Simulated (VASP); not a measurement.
# CuSi32Ni32 (a cell with a defect) in VASP: single point with PBE

Aim: the single point of CuSi32Ni32 (a cell with a defect) with PBE.

Everything below comes from runs of VASP 6.6.1. Logs are shortened: lines on timing, memory, paths and dates and some standing lists are left out, and cuts for length are marked.

### 1 The cell of the first run

The cell holds a defect, 65 atoms: a = 10.277 Å, b = 8.518 Å, c = 11.197 Å, α = 90.00°, β = 90.00°, γ = 52.90°.

### 2 Single point, PBE

INCAR

```
SYSTEM = CuSi32Ni32
PREC = Accurate
ENCUT = 520
EDIFF = 1E-6
ISMEAR = 1
SIGMA = 0.1
LREAL = Auto
LASPH = .True.
NELM = 100
ALGO = Normal
ISIF = 2
LWAVE = .False.
LCHARG = .True.
GGA = PE
LELF = .True.
LVHAR = .True.
NBANDS = 268
LUSENCCL = .False.
```

KPOINTS

```
regular mesh
0
Gamma
  2 2 2
  0 0 0
```

POSCAR

```
CuSi32Ni32
1.0
   10.2768180000      0.0000000000      0.0000000000
    5.1384090000      6.7941234500      0.0000000000
    0.0000000000      0.0000000000     11.1970076300
Si Ni Cu
32 32 1
Direct
    0.2183729249      0.3819491976      0.2902897906
    0.4464226604      0.8722430559      0.4005901530
    0.0275046859      0.1240960672      0.2049024236
    0.2766190492      0.6240101510      0.2060201329
    0.2105740364      0.8752064992      0.4529566441
    0.4743737184      0.3795421174      0.4610418400
    0.0301264506      0.6208764134      0.0396023665
    0.2810168515      0.1195677420      0.0364095492
    0.2229295516      0.3799027231      0.7930450968
    0.4734773869      0.8759040138      0.7928022641
    0.0296853444      0.1226660078      0.7075299278
    0.2757716235      0.6309021365      0.7082213625
    0.2235700988      0.8753485337      0.9555992417
    0.4729766779      0.3782139107      0.9536294297
    0.0233300923      0.6289267529      0.5416058647
    0.2695711008      0.1429033498      0.5525612918
    0.7239860928      0.3776516601      0.2869852470
    0.9726700659      0.8752253390      0.2915688823
    0.5522935753      0.1299605470      0.1889457496
    0.7716897705      0.6291261899      0.2039209113
    0.7226194003      0.8784993449      0.4541319581
    0.9737706153      0.3777374696      0.4622532351
    0.5295586197      0.6304870719      0.0387421367
    0.7772146822      0.1263513986      0.0404051703
    0.7263843088      0.3719405481      0.7931151155
    0.9717960840      0.8761713036      0.7916269501
    0.5246424662      0.1267296667      0.7048864537
    0.7753944793      0.6258361408      0.7047723160
    0.7303771693      0.8750151574      0.9475711146
    0.9753595724      0.3742008839      0.9544817109
    0.5365387916      0.6093922241      0.5521081350
    0.7767790606      0.1247177809      0.5429248779
    0.1782707168      0.1357665940      0.3503024317
    0.4444409179      0.6180591258      0.3449777054
    0.0589641878      0.3730058805      0.1536598935
    0.3058815999      0.8674645145      0.1506113111
    0.1910540645      0.6234268528      0.4048471833
    0.4340179384      0.1503310924      0.4153760678
    0.0572970054      0.8752625771      0.0930161017
    0.3096774669      0.3752307444      0.0905162373
    0.1932081188      0.1253450877      0.8422099289
    0.4432851387      0.6266126942      0.8424497251
    0.0531800843      0.3837419233      0.6594637821
    0.3097020356      0.8761078664      0.6538869350
    0.1912331022      0.6293372547      0.9051637129
    0.4420698566      0.1289760197      0.9009421386
    0.0572653329      0.8760214682      0.5946027028
    0.3041121865      0.3855976447      0.5962153658
    0.6923534979      0.1293338289      0.3440064638
    0.9386275849      0.6264394563      0.3422356335
    0.5557752650      0.3877427338      0.1517998430
    0.8155528360      0.8684680288      0.1515932699
    0.7043351055      0.6055227036      0.4086274790
    0.9367984848      0.1300487114      0.4037431383
    0.5748027663      0.8632457216      0.0728570549
    0.8108808393      0.3726945821      0.0899105398
    0.6918304968      0.1277932328      0.8414404376
    0.9440990558      0.6240732938      0.8408417955
    0.5595365975      0.3696590176      0.6592948084
    0.8053793232      0.8766503941      0.6543483082
    0.6964107547      0.6211092617      0.8997592333
    0.9444602215      0.1223875318      0.9046738499
    0.5553492401      0.8758249749      0.5891800040
    0.8120157680      0.3688185854      0.5958807228
    0.4096420653      0.0253419004      0.2322004312
```

Potentials or basis: VASP PAW PBE potentials, release 64 (Si, Ni, Cu).

Run with:

```console
$ cat potpaw_PBE.64/Si/POTCAR potpaw_PBE.64/Ni/POTCAR potpaw_PBE.64/Cu/POTCAR > POTCAR
$ mpirun -np 1 vasp_std > vasp.out
```

OUTCAR:

```text
SYSTEM = CuSi32Ni32
   PREC = Accurate
   ENCUT = 520
   EDIFF = 1E-6
   ISMEAR = 1
   LREAL = Auto
   LASPH = .True.
   NELM = 100
   ISIF = 2
   GGA = PE

 ion  position               nearest neighbor table
   1  0.218  0.382  0.290-  35 2.28  37 2.29  38 2.34  50 2.39  40 2.41  33 2.46  65 2.51   4 2.64
                            19 2.96
   2  0.446  0.872  0.401-  65 2.19  53 2.22  34 2.26  38 2.30  33 2.34  63 2.40   5 2.48  31 2.50
                            16 2.54  21 2.93
   3  0.028  0.124  0.205-  33 2.29  39 2.32  56 2.33  35 2.40  54 2.40  36 2.41  17 2.67  18 2.68
[... 110 lines left out ...]
                            45 2.67  60 2.71
  59  0.560  0.370  0.659-  31 2.25  25 2.29  32 2.33  27 2.36   6 2.37  12 2.43  57 2.62  48 2.64
                            64 2.69  42 2.70
  60  0.805  0.877  0.654-  26 2.30  32 2.31  15 2.32  21 2.39  27 2.40  28 2.40  47 2.67  63 2.68
                            57 2.70  58 2.71
  61  0.696  0.621  0.900-  23 2.28  25 2.29  10 2.32  28 2.34  30 2.40  29 2.45  55 2.54  58 2.64
                            42 2.65  56 2.72
  62  0.944  0.122  0.905-  24 2.28  25 2.31  26 2.32  11 2.38  13 2.39  30 2.42  57 2.66  41 2.67
                            56 2.68  39 2.70
  63  0.555  0.876  0.589-  21 2.30  28 2.35  27 2.35   2 2.40  31 2.43  10 2.43  16 2.43  44 2.62
                            60 2.68  38 2.70  53 2.73
  64  0.812  0.369  0.596-  22 2.27  11 2.30  28 2.33  31 2.34  25 2.37  32 2.39  53 2.64  43 2.65
                            59 2.69  54 2.70
  65  0.410  0.025  0.232-  19 2.18   2 2.19  55 2.27  36 2.35  33 2.36  38 2.39   8 2.43   1 2.51

  LATTYP: Found a base centered orthorhombic cell.
 ALAT       =    10.2768180000
 B/A-ratio  =     1.3222231726
 C/A-ratio  =     1.0895403256

  Lattice vectors:

 A1 = (   5.1384090000,  -6.7941234500,   0.0000000000)
 A2 = (   5.1384090000,   6.7941234500,   0.0000000000)
 A3 = (   0.0000000000,   0.0000000000,  11.1970076300)

Analysis of symmetry for initial positions (statically):
=====================================================================
 Subroutine PRICEL returns:
 Original cell was already a primitive cell.

 Routine SETGRP: Setting up the symmetry group for a
 base centered orthorhombic supercell.

 Subroutine GETGRP returns: Found  1 space group operations
 (whereof  1 operations were pure point group operations)
 out of a pool of  8 trial point group operations.

The static configuration has the point symmetry C_1 .

Analysis of symmetry for dynamics (positions and initial velocities):
[... 226 lines left out ...]
   ISIF   =      2    stress and relaxation
   ISYM   =      2    0-nonsym 1-usesym 2-fastsym
   POTIM  = 0.5000    time-step for ionic-motion
   TEBEG  =    0.0;   TEEND  =   0.0 temperature during run
   PSTRESS=    0.0 pullay stress
   NELECT =     459.0000    total number of electrons
   NUPDOWN=      -1.0000    fix difference up-down
   EMIN   =  10.00;   EMAX   =-10.00  energy-range for DOS
   EFERMI =   0.00;   METHOD = LEGACY
   ISMEAR =     1;   SIGMA  =   0.10  broadening in eV -4-tet -1-fermi 0-gaus
   EFERMI_NEDOS =   21; number of points for ismear=-14 and -15
   IALGO  =     38    algorithm
   IMIX   =      4    mixing-type and parameters
     AMIX     =   0.40;   BMIX     =  1.00
     AMIX_MAG =   1.60;   BMIX_MAG =  1.00
  volume/ion in A,a.u.               =      12.03        81.17
  Fermi-wavevector in a.u.,A,eV,Ry     =   1.370822  2.590478 25.567425  1.879153
  Thomas-Fermi vector in A             =   2.496574
   LORBIT       =      0    0 simple, 1 ext, 2 COOP (PROOUT), +10 PAW based schemes
   GGA     = PE    functional components
   LHFCALC =     F    Hartree Fock is set to
   AEXX    =    0.0000 exact exchange contribution
   IVDW    =     0    specifies the selected vdW correction
   LEPSILON=     F    determine dielectric tensor
   LRPA    =     F    only Hartree local field effects (RPA)
 non-spin polarized calculation
 Methfessel and Paxton  Order N= 1 SIGMA  =   0.10
  energy-cutoff  :      520.00
  volume of cell :      781.80
 maximum number of plane-waves:     21088
 NGX is ok and might be reduce to    80
   NGX = 39   NGY = 31   NGZ = 41

 number of electron     458.9999971 magnetization

 Free energy of the ion-electron system (eV)
  ---------------------------------------------------
  ext. energy  EPLUGINS =         0.00000000
  ---------------------------------------------------
  free energy    TOTEN  =      -382.10661990 eV

  energy without entropy =     -382.08431339  energy(sigma->0) =     -382.09918440

 E-fermi :  10.3675     XC(G=0): -12.2476

 val. band max:       10.3649481836   @ k =   0.5000   0.5000   0.0000
 cond. band min:      10.3738159659   @ k =   0.5000   0.5000   0.5000
 fundamental gap:      0.0088677824
 Fermi energy:        10.3675135435

 k-point     1 :       0.0000    0.0000    0.0000
  band No.  band energies     occupation
      1      -2.6342      2.00000
      2      -1.7172      2.00000
      3      -1.3347      2.00000
      4      -0.8105      2.00000
      5      -0.5695      2.00000
      6      -0.4467      2.00000
[... 1941 lines left out ...]
    240      11.6654     -0.00000
    241      11.6732     -0.00000
 [bands above 241 left out]

------------------------ aborting loop because EDIFF is reached ----------------------------------------

  FORCE on cell =-STRESS in cart. coord.  units (eV):
  Direction    XX          YY          ZZ          XY          YZ          ZX
  --------------------------------------------------------------------------------------
  -------------------------------------------------------------------------------------
  Total       22.9242404     14.3030569     16.6350673      1.5861568      1.4442130     -4.2958608
  in kB       46.9798323     29.3119948     34.0911045      3.2505931      2.9597004     -8.8037298
  external PRESSURE =      36.7943105 kB  Pullay stress =       0.0000000 kB

 VOLUME and BASIS-vectors are now :
 -----------------------------------------------------------------------------
  energy-cutoff  :      520.00
  volume of cell :      781.80
      direct lattice vectors                 reciprocal lattice vectors
    10.276818000  0.000000000  0.000000000     0.097306384 -0.073593011  0.000000000
     5.138409000  6.794123450  0.000000000     0.000000000  0.147186021  0.000000000
     0.000000000  0.000000000 11.197007630     0.000000000  0.000000000  0.089309576

 POSITION                                       TOTAL-FORCE (eV/Angst)
 -----------------------------------------------------------------------------------
      4.20679      2.59501      3.25038        -0.013644      0.022496      0.052092
      9.06975      5.92613      4.48541         0.124867     -0.033024     -0.163706
      0.92032      0.84312      2.29429        -0.022474      0.010566      0.002202
      6.04918      4.23960      2.30681        -0.032384     -0.055166      0.008722
      6.66120      5.94626      5.07176         0.090907     -0.017829      0.070849
      6.82529      2.57866      5.16229         0.012650     -0.000710      0.018777
[... 57 lines left out ...]
     10.24008      2.50580      6.67208        -0.011833      0.010724     -0.000533
      4.34003      0.17218      2.59995        -0.580376      0.741044     -0.350668
 -----------------------------------------------------------------------------------
    total drift:                                0.003660      0.005419      0.005079

  FREE ENERGIE OF THE ION-ELECTRON SYSTEM (eV)
  ---------------------------------------------------
  free  energy   TOTEN  =      -382.1066199041 eV

  energy  without entropy=     -382.0843133852  energy(sigma->0) =     -382.09918440
```

Run time: 14 min. Hardware: 1 × NVIDIA H100 80GB with 1 thread of Intel Xeon Platinum 8481C at 2.70GHz (Sapphire Rapids), shared host; peak memory 2.3 GiB.

Results:

```yaml
Free_energy: -382.1066 eV
Pressure: 3.7 GPa
Largest_force: 1.004 eV/Å
Band_gap_on_the_k_mesh: zero (an odd number of electrons rules out a gap without spin polarisation)
```

Forces in eV/Å, atoms in the order of the input:
```
Si  -0.014  0.022  0.052
Si   0.125 -0.033 -0.164
Si  -0.022  0.011  0.002
Si  -0.032 -0.055  0.009
Si   0.091 -0.018  0.071
Si   0.013 -0.001  0.019
Si   0.027 -0.053  0.011
Si  -0.034 -0.039 -0.051
Si   0.005 -0.025  0.002
Si   0.012 -0.013 -0.007
Si  -0.005  0.007 -0.007
Si  -0.005 -0.018 -0.002
Si  -0.029 -0.015 -0.038
Si   0.002 -0.022  0.007
Si   0.008 -0.008  0.018
Si  -0.016 -0.069 -0.017
Si   0.019  0.006  0.016
Si   0.028 -0.016  0.021
Si   0.203 -0.067 -0.020
Si  -0.044  0.092  0.105
Si   0.012  0.001 -0.012
Si  -0.001  0.005  0.024
Si  -0.003  0.001 -0.018
Si   0.021  0.004  0.015
Si  -0.002  0.000  0.003
Si  -0.002 -0.013  0.009
Si   0.009 -0.019 -0.010
Si   0.013  0.001 -0.012
Si   0.032 -0.013 -0.004
Si   0.004 -0.001  0.013
Si  -0.010  0.048 -0.024
Si   0.020 -0.006  0.028
Ni  -0.062 -0.002  0.054
Ni  -0.005 -0.013  0.001
Ni  -0.022 -0.007  0.021
Ni  -0.114 -0.055 -0.022
Ni   0.029  0.002  0.022
Ni   0.061  0.005  0.035
Ni  -0.018 -0.019 -0.002
Ni  -0.001 -0.087  0.027
Ni   0.005 -0.010 -0.003
Ni   0.012 -0.018  0.001
Ni  -0.004 -0.021  0.007
Ni  -0.025 -0.010  0.041
Ni   0.009 -0.026  0.004
Ni   0.023 -0.032  0.011
Ni  -0.010 -0.013  0.011
Ni  -0.012 -0.023 -0.001
Ni   0.066  0.005  0.033
Ni   0.020 -0.007  0.015
Ni   0.016  0.037  0.002
Ni   0.050 -0.061  0.000
Ni   0.043 -0.011 -0.014
Ni   0.020 -0.015  0.010
Ni   0.043 -0.072  0.036
Ni  -0.001  0.041  0.022
Ni   0.021 -0.002  0.003
Ni   0.023 -0.022  0.001
Ni  -0.011  0.005  0.008
Ni  -0.012 -0.008  0.007
Ni   0.026  0.001  0.003
Ni   0.010  0.004  0.000
Ni  -0.010 -0.011 -0.023
Ni  -0.012  0.011 -0.001
Cu  -0.580  0.741 -0.351
```

Levels at points of the mesh, in eV from the Fermi level:
| k point | band 227 | band 228 | band 229 | band 230 | band 231 | band 232 |
| --- | --- | --- | --- | --- | --- | --- |
| (0.00, 0.00, 0.00) | -0.34 | -0.32 | -0.29 | -0.14 | -0.02 | 0.29 |
| (0.50, 0.00, 0.00) | -0.08 | -0.06 | -0.01 | 0.02 | 0.07 | 0.39 |
| (0.50, 0.50, 0.00) | -0.07 | -0.06 | 0.00 | 0.03 | 0.10 | 0.37 |
| (0.00, 0.50, 0.00) | 0.35 | 0.38 | 0.46 | 0.48 | 0.50 | 0.53 |
| (0.00, 0.00, 0.50) | -0.40 | -0.37 | -0.23 | -0.17 | -0.12 | -0.07 |
| (0.50, 0.00, 0.50) | -0.36 | -0.29 | -0.23 | -0.04 | 0.00 | 0.03 |
| (0.50, 0.50, 0.50) | -0.35 | -0.32 | -0.21 | -0.03 | 0.01 | 0.03 |
| (0.00, 0.50, 0.50) | -0.17 | -0.11 | -0.07 | 0.91 | 1.00 | 1.07 |

Caveat: the k points lie up to 0.38 Å⁻¹ apart, too coarse for converged energies and pressures of a metal; an odd number of electrons without spin polarisation forces a metal; a magnetic or distorted state may lie lower. Spin polarisation is off, so any magnetic state and its effect on volume and gap are missing.
